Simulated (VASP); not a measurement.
# KY3 (P6_3/mmc) in VASP: relaxation of cell and atoms with PBE

Aim: the relaxation of cell and atoms of KY3 with PBE.

All numbers are computed with VASP 6.6.1; they aren't measurements. Logs are shortened: lines on timing, memory, paths and dates and some standing lists are left out, and cuts for length are marked.

## 1. The cell of the first run

It takes space group P6_3/mmc (No. 194, hexagonal). Conventional cell: a = 6.985 Å, b = 6.985 Å, c = 5.607 Å, α = 90.00°, β = 90.00°, γ = 120.00°. K (site symmetry -6m2) has 12 Y at 3.45 to 3.49 Å within 4.5 Å. Within 4.5 Å of Y (site symmetry mm2) lie 4 K at 3.45 to 3.49 Å and 8 Y at 3.46 to 3.50 Å.

## 2. Relaxation of cell and atoms, PBE

INCAR

```
PREC = Accurate ; ENCUT = 600
EDIFF = 1E-6 ; ISMEAR = 0
SIGMA = 0.1 ; LREAL = F
LASPH = T ; NELM = 80
ALGO = Fast ; ISIF = 3
LWAVE = F ; LCHARG = F
GGA = PE ; IBRION = 2
NSW = 90 ; EDIFFG = -0.04
```

KPOINTS

```
Automatic mesh
0
Gamma
  3 3 4
```

POSCAR

```
KY3
1.0
    6.9852757883      0.0000000000      0.0000000000
   -3.4926378941      6.0494262851      0.0000000000
    0.0000000000      0.0000000000      5.6067615945
K Y
2 6
Direct
    0.3333333333      0.6666666667      0.2500000000
    0.6666666667      0.3333333333      0.7500000000
    0.8330000000      0.6660000000      0.2500000000
    0.1670000000      0.8330000000      0.7500000000
    0.3340000000      0.1670000000      0.2500000000
    0.1670000000      0.3340000000      0.7500000000
    0.8330000000      0.1670000000      0.2500000000
    0.6660000000      0.8330000000      0.7500000000
```

Potentials or basis: VASP PAW PBE potentials, release 64 (K_sv, Y_sv).

The run is started by

```console
$ cat potpaw_PBE.64/K_sv/POTCAR potpaw_PBE.64/Y_sv/POTCAR > POTCAR
$ mpirun -np 1 vasp_std > vasp.out
```

OUTCAR:

```text
PREC = Accurate
   ENCUT = 600
   EDIFF = 1E-6
   ISMEAR = 0
   LREAL = F
   LASPH = T
   NELM = 80
   ISIF = 3
   GGA = PE
   IBRION = 2
   NSW = 90
   EDIFFG = -0.04

 ion  position               nearest neighbor table
   1  0.333  0.667  0.250-   4 3.45   4 3.45   6 3.45   6 3.45   8 3.45   8 3.45   5 3.49   3 3.49
                             7 3.49   7 3.49   5 3.49   3 3.49
   2  0.667  0.333  0.750-   7 3.45   7 3.45   3 3.45   3 3.45   5 3.45   5 3.45   8 3.49   6 3.49
                             4 3.49   4 3.49   8 3.49   6 3.49
   3  0.833  0.666  0.250-   2 3.45   2 3.45   8 3.46   8 3.46   4 3.46   4 3.46   7 3.49   5 3.49
                             1 3.49   1 3.49   7 3.50   5 3.50
   4  0.167  0.833  0.750-   1 3.45   1 3.45   5 3.46   5 3.46   3 3.46   3 3.46   6 3.49   8 3.49
                             2 3.49   2 3.49   6 3.50   8 3.50
   5  0.334  0.167  0.250-   2 3.45   2 3.45   6 3.46   6 3.46   4 3.46   4 3.46   7 3.49   3 3.49
                             1 3.49   1 3.49   7 3.50   3 3.50
   6  0.167  0.334  0.750-   1 3.45   1 3.45   5 3.46   5 3.46   7 3.46   7 3.46   4 3.49   8 3.49
                             2 3.49   2 3.49   4 3.50   8 3.50
   7  0.833  0.167  0.250-   2 3.45   2 3.45   8 3.46   8 3.46   6 3.46   6 3.46   3 3.49   5 3.49
                             1 3.49   1 3.49   3 3.50   5 3.50
   8  0.666  0.833  0.750-   1 3.45   1 3.45   3 3.46   3 3.46   7 3.46   7 3.46   4 3.49   6 3.49
                             2 3.49   2 3.49   4 3.50   6 3.50

  LATTYP: Found a hexagonal cell.
 ALAT       =     6.9852757883
 C/A-ratio  =     0.8026542923

  Lattice vectors:

 A1 = (   6.9852757883,   0.0000000000,   0.0000000000)
 A2 = (  -3.4926378941,   6.0494262851,   0.0000000000)
 A3 = (   0.0000000000,   0.0000000000,   5.6067615945)

Analysis of symmetry for initial positions (statically):
=====================================================================
 Subroutine PRICEL returns:
 Original cell was already a primitive cell.

 Routine SETGRP: Setting up the symmetry group for a
 hexagonal supercell.

 Subroutine GETGRP returns: Found 24 space group operations
 (whereof 12 operations were pure point group operations)
 out of a pool of 24 trial point group operations.

The static configuration has the point symmetry D_3d.
 The point group associated with its full space group is D_6h.

Analysis of symmetry for dynamics (positions and initial velocities):
=====================================================================
 Subroutine PRICEL returns:
 Original cell was already a primitive cell.

 Routine SETGRP: Setting up the symmetry group for a
 hexagonal supercell.

 Subroutine GETGRP returns: Found 24 space group operations
 (whereof 12 operations were pure point group operations)
 out of a pool of 24 trial point group operations.

The dynamic configuration has the point symmetry D_3d.
 The point group associated with its full space group is D_6h.

 Subroutine INISYM returns: Found 24 space group operations
 (whereof 12 operations are pure point group operations),
 and found     1 'primitive' translations

----------------------------------------------------------------------------------------

                                     Primitive cell

  volume of cell :     236.9244

  direct lattice vectors                    reciprocal lattice vectors
     6.985275788  0.000000000  0.000000000     0.143158270  0.082652466  0.000000000
    -3.492637894  6.049426285  0.000000000     0.000000000  0.165304932  0.000000000
     0.000000000  0.000000000  5.606761595     0.000000000  0.000000000  0.178356077

  length of vectors
     6.985275788  6.985275788  5.606761595     0.165304932  0.165304932  0.178356077

  position of ions in fractional coordinates (direct lattice)
     0.333333333  0.666666667  0.250000000
     0.666666667  0.333333333  0.750000000
     0.833000000  0.666000000  0.250000000
[... 61 lines left out ...]
   NGXF,Y,Z  is equivalent  to a cutoff of  26.66, 26.66, 28.46 a.u.
 SYSTEM =  unknown system
   PREC   = accura    normal or accurate (medium, high low for compatibility)
   ISTART =      0    job   : 0-new  1-cont  2-samecut
   ICHARG =      2    charge: 1-file 2-atom 10-const
   ISPIN  =      1    spin polarized calculation?
   LNONCOLLINEAR =      F non collinear calculations
   LSORBIT =      F    spin-orbit coupling
   LASPH  =      T    aspherical Exc in radial PAW
   ENCUT  =  600.0 eV  44.10 Ry    6.64 a.u.  13.95 13.95 11.20*2*pi/ulx,y,z
   NELM   =     80;   NELMIN=  2; NELMDL= -5     # of ELM steps
   EDIFF  = 0.1E-05   stopping-criterion for ELM
   LREAL  =      F    real-space projection
   EDIFFG = -.4E-01   stopping-criterion for IOM
   NSW    =     90    number of steps for IOM
   IBRION =      2    ionic relax: 0-MD 1-quasi-New 2-CG
   NFREE  =      1    steps in history (QN), initial steepest desc. (CG)
   ISIF   =      3    stress and relaxation
   ISYM   =      2    0-nonsym 1-usesym 2-fastsym
   POTIM  = 0.5000    time-step for ionic-motion
   TEBEG  =    0.0;   TEEND  =   0.0 temperature during run
   PSTRESS=    0.0 pullay stress
   NELECT =      84.0000    total number of electrons
   NUPDOWN=      -1.0000    fix difference up-down
   EMIN   =  10.00;   EMAX   =-10.00  energy-range for DOS
   EFERMI =   0.00;   METHOD = LEGACY
   ISMEAR =     0;   SIGMA  =   0.10  broadening in eV -4-tet -1-fermi 0-gaus
   EFERMI_NEDOS =   21; number of points for ismear=-14 and -15
   IALGO  =     68    algorithm
   IMIX   =      4    mixing-type and parameters
     AMIX     =   0.40;   BMIX     =  1.00
     AMIX_MAG =   1.60;   BMIX_MAG =  1.00
  volume/ion in A,a.u.               =      29.62       199.86
  Fermi-wavevector in a.u.,A,eV,Ry     =   1.158683  2.189593 18.266452  1.342546
  Thomas-Fermi vector in A             =   2.295283
   LORBIT       =      0    0 simple, 1 ext, 2 COOP (PROOUT), +10 PAW based schemes
   GGA     = PE    functional components
   LHFCALC =     F    Hartree Fock is set to
   AEXX    =    0.0000 exact exchange contribution
   IVDW    =     0    specifies the selected vdW correction
   LEPSILON=     F    determine dielectric tensor
   LRPA    =     F    only Hartree local field effects (RPA)
 conjugate gradient relaxation of ions
 non-spin polarized calculation
 RMM-DIIS sequential band-by-band and
 Gauss-broadening in eV      SIGMA  =   0.10
  energy-cutoff  :      600.00
  volume of cell :      236.92
 maximum number of plane-waves:      7934
 NGX is ok and might be reduce to    56

--------------------------------------- Ionic step        1  -------------------------------------------

 number of electron      84.0000000 magnetization

 Free energy of the ion-electron system (eV)
  ---------------------------------------------------
  ext. energy  EPLUGINS =         0.00000000
  ---------------------------------------------------
  free energy    TOTEN  =       -35.32210789 eV

  energy without entropy =      -35.25552674  energy(sigma->0) =      -35.28881731

------------------------ aborting loop because EDIFF is reached ----------------------------------------

  FORCE on cell =-STRESS in cart. coord.  units (eV):
  Direction    XX          YY          ZZ          XY          YZ          ZX
  --------------------------------------------------------------------------------------
  -------------------------------------------------------------------------------------
  Total       11.3427400     11.3427400     10.5448909      0.0000000      0.0000000      0.0000000
  in kB       76.7041257     76.7041257     71.3087521      0.0000000      0.0000000      0.0000000
  external PRESSURE =      74.9056678 kB  Pullay stress =       0.0000000 kB
[... 29 lines left out ...]
--------------------------------------- Ionic step        2  -------------------------------------------

 number of electron      83.9999995 magnetization

------------------------ aborting loop EDIFF was not reached (unconverged)  ----------------------------

  FORCE on cell =-STRESS in cart. coord.  units (eV):
  Direction    XX          YY          ZZ          XY          YZ          ZX
  --------------------------------------------------------------------------------------
  -------------------------------------------------------------------------------------
  Total        0.7411799      0.7411799      0.4489146      0.0000000     -0.0000000     -0.0000000
  in kB        4.1284051      4.1284051      2.5004746      0.0000000     -0.0000000     -0.0000000
  external PRESSURE =       3.5857616 kB  Pullay stress =       0.0000000 kB
[... 29 lines left out ...]
--------------------------------------- Ionic step        3  -------------------------------------------

 number of electron      84.0000002 magnetization

------------------------ aborting loop EDIFF was not reached (unconverged)  ----------------------------

  FORCE on cell =-STRESS in cart. coord.  units (eV):
  Direction    XX          YY          ZZ          XY          YZ          ZX
  --------------------------------------------------------------------------------------
  -------------------------------------------------------------------------------------
  Total       -0.4045484     -0.4045484     -0.6799856     -0.0000000     -0.0000000      0.0000000
  in kB       -2.1995745     -2.1995745     -3.6971575     -0.0000000     -0.0000000      0.0000000
  external PRESSURE =      -2.6987688 kB  Pullay stress =       0.0000000 kB
[... 23 lines left out ...]
  FREE ENERGIE OF THE ION-ELECTRON SYSTEM (eV)
  ---------------------------------------------------
  free  energy   TOTEN  =       -36.4849660928 eV

  energy  without entropy=      -36.3870418357  energy(sigma->0) =      -36.43600396

[... ionic steps 4 to 10 ...]

--------------------------------------- Ionic step       11  -------------------------------------------

 number of electron      84.0000000 magnetization

------------------------ aborting loop because EDIFF is reached ----------------------------------------
[... 79 lines left out ...]
--------------------------------------- Ionic step       13  -------------------------------------------

 number of electron      84.0000004 magnetization

 Free energy of the ion-electron system (eV)
  ---------------------------------------------------
  ext. energy  EPLUGINS =         0.00000000
  ---------------------------------------------------
  free energy    TOTEN  =       -36.76174707 eV

  energy without entropy =      -36.68938824  energy(sigma->0) =      -36.72556765

 E-fermi :   1.9619     XC(G=0):  -8.4331

 val. band max:        1.9506113881   @ k =   0.3333  -0.0000   0.2500
 cond. band min:       1.9696262464   @ k =   0.3333   0.3333   0.2500
 fundamental gap:      0.0190148582
 Fermi energy:         1.9619269779

 k-point     1 :       0.0000    0.0000    0.0000
  band No.  band energies     occupation
      1     -41.1921      2.00000
      2     -41.1595      2.00000
      3     -41.1595      2.00000
      4     -41.1402      2.00000
      5     -41.1338      2.00000
      6     -41.1338      2.00000
[... 501 lines left out ...]
  FREE ENERGIE OF THE ION-ELECTRON SYSTEM (eV)
  ---------------------------------------------------
  free  energy   TOTEN  =       -36.7617470671 eV

  energy  without entropy=      -36.6893882398  energy(sigma->0) =      -36.72556765

 reached required accuracy - stopping structural energy minimisation
```

Wall time 68 min (1 thread of Intel Xeon 6975P-C (Granite Rapids), shared host); peak memory 0.46 GiB.

Results:

- Free energy: -36.7617 eV
- Relaxed volume: 38.73 Å³/atom
- Relaxed cell: a = 7.891 Å, b = 7.891 Å, c = 5.745 Å, α = 90.00°, β = 90.00°, γ = 120.00°
- Space group after relaxing (to 0.1 Å): P6_3/mmc (No. 194)
- Energy gained by relaxing: 180.0 meV/atom
- Ionic steps: 13
- Pressure after relaxing: 0.0 GPa
- Largest force after relaxing: 0.026 eV/Å
- Band gap on the k mesh: zero (bands 42 and 43 overlap by 0.33 eV)

Forces in eV/Å, atoms in the order of the input:
```
K    0.000  0.000  0.000
K    0.000  0.000  0.000
Y    0.000  0.026  0.000
Y   -0.022  0.013  0.000
Y   -0.022 -0.013  0.000
Y    0.000 -0.026  0.000
Y    0.022 -0.013  0.000
Y    0.022  0.013  0.000
```

Step by step:
| step | energy change (eV) | largest force (eV/Å) | pressure (GPa) | volume (Å³) |
| --- | --- | --- | --- | --- |
| 1 | 0.0000 | 0.4655 | 7.49 | 236.92 |
| 2 | -1.1432 | 0.4363 | 0.36 | 287.64 |
| 3 | -1.1629 | 0.4421 | -0.27 | 294.67 |
| 4 | -1.1631 | 0.4411 | -0.16 | 293.44 |
| 5 | -1.2183 | 0.3736 | -0.09 | 293.34 |
| 6 | -1.3286 | 0.1509 | 0.26 | 293.03 |
| 7 | -1.2326 | 0.4926 | 1.56 | 292.40 |
| 8 | -1.3495 | 0.0141 | 0.52 | 292.86 |
| 9 | -1.4001 | 0.0441 | 0.04 | 301.27 |
| 10 | -1.4220 | 0.0770 | -0.39 | 310.21 |
| 11 | -1.4228 | 0.0838 | -0.47 | 311.98 |
| 12 | -1.4385 | 0.0088 | 0.09 | 309.28 |
| 13 | -1.4396 | 0.0255 | -0.02 | 309.82 |

Final structure:
```xyz
8
Lattice="7.8914 0.0000 0.0000 -3.9457 6.8341 0.0000 0.0000 0.0000 5.7448" Properties=species:S:1:pos:R:3 pbc="T T T"
K     0.0000    4.5561    1.4362
K     3.9457    2.2780    4.3086
Y     3.9457    4.7958    1.4362
Y    -2.1805    5.8150    4.3086
Y     1.7652    1.0192    1.4362
Y     0.0000    2.0383    4.3086
Y     6.1262    1.0192    1.4362
Y     2.1805    5.8150    4.3086
```

Caveat: the volume moved by over 15 % at a fixed basis, so the end points are rough.
